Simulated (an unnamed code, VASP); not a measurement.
## One calculation of ZnSnS2, two programs

The input INCAR:

```
SYSTEM = ZnSnS2
ALGO = Normal
EDIFF = 1E-6
EDIFFG = -0.04
ENCUT = 600
GGA = PE
IBRION = 2
ISIF = 3
ISMEAR = 0
LASPH = .True.
LCHARG = .False.
LREAL = .False.
LWAVE = .False.
NELM = 60
NSW = 90
PREC = Accurate
SIGMA = 0.1
```

The input KPOINTS:

```
k-points
0
Gamma
  4 4 6
  0 0 0
```

POSCAR

```
ZnSnS2
1.0
    5.2283546400      0.0000000000      0.0000000000
    0.0000000000      5.2283546400      0.0000000000
    0.0000000000      0.0000000000      2.6950338900
Zn Sn S
1 1 2
Direct
    0.0000000000      0.0000000000      0.0000000000
    0.5000000000      0.5000000000      0.5000000000
    0.5000000000      0.0000000000      0.0000000000
    0.0000000000      0.5000000000      0.0000000000
```

Input for the unnamed code:

```yaml
crystal:
  lattice:
    - [5.22835464, 0.0, 0.0]
    - [0.0, 5.22835464, 0.0]
    - [0.0, 0.0, 2.69503389]
  atoms:
    - { symbol: Zn, position: [0.0, 0.0, 0.0] }
    - { symbol: Sn, position: [0.5, 0.5, 0.5] }
    - { symbol: S, position: [0.5, 0.0, 0.0] }
    - { symbol: S, position: [0.0, 0.5, 0.0] }
basis:
  ecutwfc: 420
kpoints:
  mp_grid: { grid: [4, 4, 6] }
hamiltonian:
  xc: pbe
scf:
  occupations: { method: gaussian, width: 0.1 }
  lower_state_search: "off"
output:
  forces: true
  stress: true
  eigenvalues: true
relax:
  adjacent_minimum: "off"
  f_tol: 0.04
  max_steps: 70
  cell: { stress_tol: 0.4 }
```

Alike in both runs: task relaxation of cell and atoms; functional PBE; k mesh 4 × 4 × 6; occupations gaussian, width 0.1 eV; no spin polarisation.

|  | VASP | unnamed code |
| --- | --- | --- |
| version | VASP 6.6.1 | unnamed code |
| potentials or method | VASP PAW PBE potentials, release 64 (Zn, Sn_d, S), cutoff 600 eV | scalar-relativistic, plane waves, PAW |
| valence electrons in the cell | 38 | 38 |

|  | VASP | unnamed code | unnamed code less VASP |
| --- | --- | --- | --- |
| gap on the k mesh at the Fermi level, each at its own relaxed structure (eV) | none | none | - |
| relaxed volume (Å³/atom) | 21.84 | 21.78 | -0.062 |
| relaxed cell length with the largest relative difference (Å) | 3.743 | 3.719 | -0.0238 |

A gap of «none» marks a metal or a gap that the smearing closes.

The k mesh is coarse, so the values compare programs but aren't converged. Noted on VASP's run: the volume moved by over 15 %.

Run times:

- unnamed code: 43 s of wall time on 1 thread of an AMD EPYC 7R43 (Zen 3), started by `dft run input.yaml --threads 1 --pin off --max-ram 2048MiB --backend cpu --events-out ev --progress --plain --runs-dir out`.

Each time is that of a single run on a shared host, so it is rough. The unnamed code's time covers its whole relaxation, of 14 steps. The unnamed code was a development build.
